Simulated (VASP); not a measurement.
# ZnHg2Sb2 (I4_1/amd) in VASP: single point with PBEsol

Aim: the single point of ZnHg2Sb2 with PBEsol.

Everything below comes from runs of VASP 6.6.1. Logs are shortened: lines on timing, memory, paths and dates and some standing lists are left out, and cuts for length are marked.

### Step 1. The cell of the first run

It takes space group I4_1/amd (No. 141, tetragonal). Conventional cell: a = 5.664 Å, b = 5.664 Å, c = 14.849 Å, α = 90.00°, β = 90.00°, γ = 90.00°. Zn (site symmetry -4m2) has 6 Sb at 2.73 to 3.00 Å and 8 Hg at 3.67 Å within 3.7 Å. Within 3.7 Å of Hg (site symmetry 2/m) lie 2 Hg at 2.83 Å and 6 Sb at 3.17 to 3.28 Å and 4 Zn at 3.67 Å. Sb (site symmetry 2mm) has 3 Zn at 2.73 to 3.00 Å and 6 Hg at 3.17 to 3.28 Å and 2 Sb at 3.33 Å within 3.6 Å.

### Step 2. Single point, PBEsol

Contents of INCAR:

```
ALGO     = Normal         # electronic algorithm
EDIFF    = 1E-6           # SCF threshold, eV
ENCUT    = 500            # plane-wave cutoff, eV
GGA      = PS             # functional
GGA_COMPAT= F            
ISIF     = 2              # what is computed and relaxed
ISMEAR   = -1             # smearing method
LASPH    = T              # aspherical terms in the spheres
LCHARG   = F              # write CHGCAR
LREAL    = F              # projectors in reciprocal space
LWAVE    = F              # write WAVECAR
NBANDS   = 57             # bands
NELM     = 120            # most SCF steps
PREC     = Accurate       # precision mode
SIGMA    = 0.03           # smearing width, eV
```

Contents of KPOINTS:

```
k-points
0
Gamma
  4 4 4
```

Contents of POSCAR:

```
ZnHg2Sb2
1.0
   -2.8319904573      2.8319904573      7.4243088379
    2.8319904573     -2.8319904573      7.4243088379
    2.8319904573      2.8319904573     -7.4243088379
Zn Hg Sb
2 4 4
Direct
    0.0000000000      0.0000000000      0.0000000000
    0.7500000000      0.2500000000      0.5000000000
    0.3750000000      0.6250000000      0.2500000000
    0.8750000000      0.6250000000      0.2500000000
    0.3750000000      0.1250000000      0.7500000000
    0.3750000000      0.6250000000      0.7500000000
    0.8161249789      0.8161249789      0.0000000000
    0.5661249789      1.0661249789      0.5000000000
   -0.0661249789      0.4338750211      0.5000000000
    0.1838750211      0.1838750211      0.0000000000
```

Potentials or basis: VASP PAW PBE potentials, release 64 (Zn, Hg, Sb).

Started as:

```sh
$ cat potpaw_PBE.64/Zn/POTCAR potpaw_PBE.64/Hg/POTCAR potpaw_PBE.64/Sb/POTCAR > POTCAR
$ mpirun -np 1 vasp_std > vasp.out
```

OUTCAR:

```text
EDIFF = 1E-6
   ENCUT = 500
   GGA = PS
   ISIF = 2
   ISMEAR = -1
   LASPH = T
   LREAL = F
   NELM = 120
   PREC = Accurate

 ion  position               nearest neighbor table
   1  0.000  0.000  0.000-   7 2.73  10 2.73   8 3.00   9 3.00   8 3.00   9 3.00
   2  0.750  0.250  0.500-   8 2.73   9 2.73   7 3.00  10 3.00   7 3.00  10 3.00
   3  0.375  0.625  0.250-   5 2.83   5 2.83  10 3.17   8 3.17   9 3.28   7 3.28   9 3.28   7 3.28

   4  0.875  0.625  0.250-   6 2.83   6 2.83   9 3.17   7 3.17  10 3.28   8 3.28   8 3.28  10 3.28

   5  0.375  0.125  0.750-   3 2.83   3 2.83  10 3.17   8 3.17   7 3.28   9 3.28   9 3.28   7 3.28

   6  0.375  0.625  0.750-   4 2.83   4 2.83   9 3.17   7 3.17  10 3.28   8 3.28   8 3.28  10 3.28

   7  0.816  0.816  0.000-   1 2.73   2 3.00   2 3.00   4 3.17   6 3.17   3 3.28   5 3.28   3 3.28
                             5 3.28   9 3.33   9 3.33
   8  0.566  0.066  0.500-   2 2.73   1 3.00   1 3.00   5 3.17   3 3.17   6 3.28   4 3.28   6 3.28
                             4 3.28  10 3.33  10 3.33
   9  0.934  0.434  0.500-   2 2.73   1 3.00   1 3.00   4 3.17   6 3.17   3 3.28   5 3.28   3 3.28
                             5 3.28   7 3.33   7 3.33
  10  0.184  0.184  0.000-   1 2.73   2 3.00   2 3.00   5 3.17   3 3.17   6 3.28   4 3.28   6 3.28
                             4 3.28   8 3.33   8 3.33

  LATTYP: Found a body centered tetragonal cell.
 ALAT       =     5.6639809146
 C/A-ratio  =     2.6215868132

  Lattice vectors:

 A1 = (  -2.8319904573,   2.8319904573,   7.4243088379)
 A2 = (   2.8319904573,  -2.8319904573,   7.4243088379)
 A3 = (   2.8319904573,   2.8319904573,  -7.4243088379)

Analysis of symmetry for initial positions (statically):
=====================================================================
 Subroutine PRICEL returns:
 Original cell was already a primitive cell.

 Routine SETGRP: Setting up the symmetry group for a
 body centered tetragonal supercell.

 Subroutine GETGRP returns: Found 16 space group operations
 (whereof  8 operations were pure point group operations)
 out of a pool of 16 trial point group operations.

The static configuration has the point symmetry D_2d.
 The point group associated with its full space group is D_4h.

Analysis of symmetry for dynamics (positions and initial velocities):
=====================================================================
 Subroutine PRICEL returns:
 Original cell was already a primitive cell.

 Routine SETGRP: Setting up the symmetry group for a
 body centered tetragonal supercell.

 Subroutine GETGRP returns: Found 16 space group operations
 (whereof  8 operations were pure point group operations)
 out of a pool of 16 trial point group operations.

The dynamic configuration has the point symmetry D_2d.
 The point group associated with its full space group is D_4h.

 Subroutine INISYM returns: Found 16 space group operations
 (whereof  8 operations are pure point group operations),
 and found     1 'primitive' translations

----------------------------------------------------------------------------------------

                                     Primitive cell

  volume of cell :     238.1769

  direct lattice vectors                    reciprocal lattice vectors
    -2.831990457  2.831990457  7.424308838     0.000000000  0.176554267  0.067346336
     2.831990457 -2.831990457  7.424308838     0.176554267  0.000000000  0.067346336
     2.831990457  2.831990457 -7.424308838     0.176554267  0.176554267  0.000000000

  length of vectors
     8.435680270  8.435680270  8.435680270     0.188962796  0.188962796  0.249685439

  position of ions in fractional coordinates (direct lattice)
     0.000000000  0.000000000  0.000000000
     0.750000000  0.250000000  0.500000000
     0.375000000  0.625000000  0.250000000
     0.875000000  0.625000000  0.250000000
     0.375000000  0.125000000  0.750000000
     0.375000000  0.625000000  0.750000000
     0.816124979  0.816124979  0.000000000
     0.566124979  0.066124979  0.500000000
     0.933875021  0.433875021  0.500000000
     0.183875021  0.183875021  0.000000000

  ion indices of the primitive-cell ions
   primitive index   ion index
                 1           1
                 2           2
                 3           3
                 4           4
                 5           5
                 6           6
                 7           7
                 8           8
                 9           9
                10          10

----------------------------------------------------------------------------------------

 KPOINTS: k-points

Automatic generation of k-mesh.
 Grid dimensions read from file:
 generate k-points for:    4    4    4

 Generating k-lattice:

  Cartesian coordinates                     Fractional coordinates (reciprocal lattice)
     0.000000000  0.044138567  0.016836584     0.250000000  0.000000000 -0.000000000
     0.044138567  0.000000000  0.016836584     0.000000000  0.250000000 -0.000000000
     0.044138567  0.044138567  0.000000000     0.000000000  0.000000000  0.250000000

  Length of vectors
     0.047240699  0.047240699  0.062421360

  Shift w.r.t. Gamma in fractional coordinates (k-lattice)
     0.000000000  0.000000000  0.000000000

 Subroutine IBZKPT returns following result:
 ===========================================

 Found     13 irreducible k-points:

 Following reciprocal coordinates:
            Coordinates               Weight
  0.000000  0.000000  0.000000      1.000000
  0.250000  0.000000 -0.000000      8.000000
  0.500000  0.000000 -0.000000      4.000000
  0.250000  0.250000 -0.000000      8.000000
  0.500000  0.250000 -0.000000     16.000000
 -0.250000  0.250000  0.000000      4.000000
  0.500000  0.500000 -0.000000      2.000000
  0.250000  0.250000  0.250000      2.000000
 -0.250000  0.250000  0.250000      4.000000
  0.500000  0.500000  0.250000      4.000000
 -0.250000  0.500000  0.250000      8.000000
 -0.250000 -0.250000  0.250000      2.000000
  0.500000  0.500000  0.500000      1.000000
   k-points           NKPTS =     13   k-points in BZ     NKDIM =     13   number of bands    NBANDS=     57
   number of dos      NEDOS =    301   number of ions     NIONS =     10
   total plane-waves  NPLWV = 262144
   dimension x,y,z NGX =    64 NGY =   64 NGZ =   64
   dimension x,y,z NGXF=   128 NGYF=  128 NGZF=  128
   ions per type =               2   4   4
   NGX,Y,Z   is equivalent  to a cutoff of  12.61, 12.61, 12.61 a.u.
   NGXF,Y,Z  is equivalent  to a cutoff of  25.23, 25.23, 25.23 a.u.
 SYSTEM =  unknown system
   PREC   = accura    normal or accurate (medium, high low for compatibility)
   ISTART =      0    job   : 0-new  1-cont  2-samecut
   ICHARG =      2    charge: 1-file 2-atom 10-const
   ISPIN  =      1    spin polarized calculation?
   LNONCOLLINEAR =      F non collinear calculations
   LSORBIT =      F    spin-orbit coupling
   LASPH  =      T    aspherical Exc in radial PAW
   ENCUT  =  500.0 eV  36.75 Ry    6.06 a.u.  15.38 15.38 15.38*2*pi/ulx,y,z
   NELM   =    120;   NELMIN=  2; NELMDL= -5     # of ELM steps
   EDIFF  = 0.1E-05   stopping-criterion for ELM
   LREAL  =      F    real-space projection
   EDIFFG = 0.1E-04   stopping-criterion for IOM
   NSW    =      0    number of steps for IOM
   IBRION =     -1    ionic relax: 0-MD 1-quasi-New 2-CG
   NFREE  =      0    steps in history (QN), initial steepest desc. (CG)
   ISIF   =      2    stress and relaxation
   ISYM   =      2    0-nonsym 1-usesym 2-fastsym
   POTIM  = 0.5000    time-step for ionic-motion
   TEBEG  =    0.0;   TEEND  =   0.0 temperature during run
   PSTRESS=    0.0 pullay stress
   NELECT =      92.0000    total number of electrons
   NUPDOWN=      -1.0000    fix difference up-down
   EMIN   =  10.00;   EMAX   =-10.00  energy-range for DOS
   EFERMI =   0.00;   METHOD = LEGACY
   ISMEAR =    -1;   SIGMA  =   0.03  broadening in eV -4-tet -1-fermi 0-gaus
   EFERMI_NEDOS =   21; number of points for ismear=-14 and -15
   IALGO  =     38    algorithm
   IMIX   =      4    mixing-type and parameters
     AMIX     =   0.40;   BMIX     =  1.00
     AMIX_MAG =   1.60;   BMIX_MAG =  1.00
  volume/ion in A,a.u.               =      23.82       160.73
  Fermi-wavevector in a.u.,A,eV,Ry     =   1.192260  2.253044 19.340457  1.421483
  Thomas-Fermi vector in A             =   2.328302
   LORBIT       =      0    0 simple, 1 ext, 2 COOP (PROOUT), +10 PAW based schemes
   GGA     = PS    functional components
   LHFCALC =     F    Hartree Fock is set to
   AEXX    =    0.0000 exact exchange contribution
   IVDW    =     0    specifies the selected vdW correction
   LEPSILON=     F    determine dielectric tensor
   LRPA    =     F    only Hartree local field effects (RPA)
 non-spin polarized calculation
  energy-cutoff  :      500.00
  volume of cell :      238.18
 maximum number of plane-waves:      6091
 NGX is ok and might be reduce to    64
   NGX = 31   NGY = 31   NGZ = 31

 number of electron      92.0000007 magnetization

 Free energy of the ion-electron system (eV)
  ---------------------------------------------------
  ext. energy  EPLUGINS =         0.00000000
  ---------------------------------------------------
  free energy    TOTEN  =       -21.88941287 eV

  energy without entropy =      -21.87167306  energy(sigma->0) =      -21.88054296

 E-fermi :   5.0781     XC(G=0): -10.6431

 val. band max:        5.0772680870   @ k =  -0.2500   0.2500   0.2500
 cond. band min:       5.1158376146   @ k =   0.2500   0.0000  -0.0000
 fundamental gap:      0.0385695276
 Fermi energy:         5.0780726966

 k-point     1 :       0.0000    0.0000    0.0000
  band No.  band energies     occupation
      1      -6.6130      2.00000
      2      -5.4343      2.00000
      3      -3.9370      2.00000
      4      -3.5546      2.00000
      5      -3.5201      2.00000
      6      -3.4271      2.00000
[... 49 lines left out ...]
     56       8.0946      0.00000
     57       9.0864      0.00000

 k-point     2 :       0.2500    0.0000   -0.0000
  band No.  band energies     occupation
      1      -6.3288      2.00000
      2      -5.3467      2.00000
      3      -4.2150      2.00000
      4      -3.9899      2.00000
      5      -3.5084      2.00000
      6      -3.0874      2.00000
[... 49 lines left out ...]
     56       9.1231      0.00000
     57       9.5524      0.00000

 k-point     3 :       0.5000    0.0000   -0.0000
  band No.  band energies     occupation
      1      -5.8190      2.00000
      2      -5.2476      2.00000
      3      -4.8953      2.00000
      4      -4.1770      2.00000
      5      -3.5546      2.00000
      6      -2.6970      2.00000
[... 534 lines left out ...]
      1      -6.4651      2.00000
      2      -5.6141      2.00000
      3      -4.1545      2.00000
      4      -3.8412      2.00000
      5      -3.4425      2.00000
      6      -3.3780      2.00000
[... 49 lines left out ...]
     56       8.8337      0.00000
     57       9.1271      0.00000

 k-point    13 :       0.5000    0.5000    0.5000
  band No.  band energies     occupation
      1      -6.0664      2.00000
      2      -6.0664      2.00000
      3      -4.1537      2.00000
      4      -4.1537      2.00000
      5      -3.3846      2.00000
      6      -3.3846      2.00000
[... 49 lines left out ...]
     56       8.6582      0.00000
     57      10.7038      0.00000

------------------------ aborting loop because EDIFF is reached ----------------------------------------

  FORCE on cell =-STRESS in cart. coord.  units (eV):
  Direction    XX          YY          ZZ          XY          YZ          ZX
  --------------------------------------------------------------------------------------
  -------------------------------------------------------------------------------------
  Total        0.4235113      0.4235113      0.2253528      0.0000000     -0.0000000      0.0000000
  in kB        2.8488920      2.8488920      1.5159121      0.0000000     -0.0000000      0.0000000
  external PRESSURE =       2.4045654 kB  Pullay stress =       0.0000000 kB

 VOLUME and BASIS-vectors are now :
 -----------------------------------------------------------------------------
  energy-cutoff  :      500.00
  volume of cell :      238.18
      direct lattice vectors                 reciprocal lattice vectors
    -2.831990457  2.831990457  7.424308838     0.000000000  0.176554267  0.067346336
     2.831990457 -2.831990457  7.424308838     0.176554267  0.000000000  0.067346336
     2.831990457  2.831990457 -7.424308838     0.176554267  0.176554267  0.000000000

 POSITION                                       TOTAL-FORCE (eV/Angst)
 -----------------------------------------------------------------------------------
      0.00000      0.00000      0.00000         0.000000      0.000000     -0.000000
      0.00000      2.83199      3.71215         0.000000      0.000000      0.000000
      1.41600      0.00000      5.56823         0.000000      0.000000      0.000000
      0.00000      1.41600      9.28039         0.000000      0.000000      0.000000
      1.41600      2.83199     -1.85608         0.000000      0.000000      0.000000
      2.83199      1.41600      1.85608         0.000000      0.000000     -0.000000
      0.00000      0.00000     12.11833         0.000000      0.000000      0.008243
      0.00000      2.83199      0.98186        -0.000000     -0.000000      0.008243
     -0.00000      2.83199      6.44244         0.000000      0.000000     -0.008243
      0.00000      0.00000      2.73029        -0.000000     -0.000000     -0.008243
 -----------------------------------------------------------------------------------
    total drift:                               -0.000000      0.000000     -0.000000

  FREE ENERGIE OF THE ION-ELECTRON SYSTEM (eV)
  ---------------------------------------------------
  free  energy   TOTEN  =       -21.8894128697 eV

  energy  without entropy=      -21.8716730561  energy(sigma->0) =      -21.88054296
```

Run time: 3.3 min. Hardware: 1 thread of Intel Xeon (Emerald Rapids), shared host; peak memory 0.64 GiB.

What came out:

```
Free energy            : -21.8894 eV
Pressure               : 0.2 GPa
Largest force          : 0.008 eV/Å
Band gap on the k mesh : zero (bands 46 and 47 overlap by 1.44 eV)
```

Forces in eV/Å, atoms in the order of the input:
```
Zn   0.000  0.000  0.000
Zn   0.000  0.000  0.000
Hg   0.000  0.000  0.000
Hg   0.000  0.000  0.000
Hg   0.000  0.000  0.000
Hg   0.000  0.000  0.000
Sb   0.000  0.000  0.008
Sb   0.000  0.000  0.008
Sb   0.000  0.000 -0.008
Sb   0.000  0.000 -0.008
```

Stress tensor (GPa, compression positive):
```
0.28 0.00 0.00
0.00 0.28 0.00
0.00 0.00 0.15
```

Caveat: the PAW data sets were made with another functional, which shifts forces and pressure a little; spin-orbit coupling is left out, which moves the levels of the heavy elements.

The gap in the log of VASP goes by the Fermi energy; the results here count the filled bands.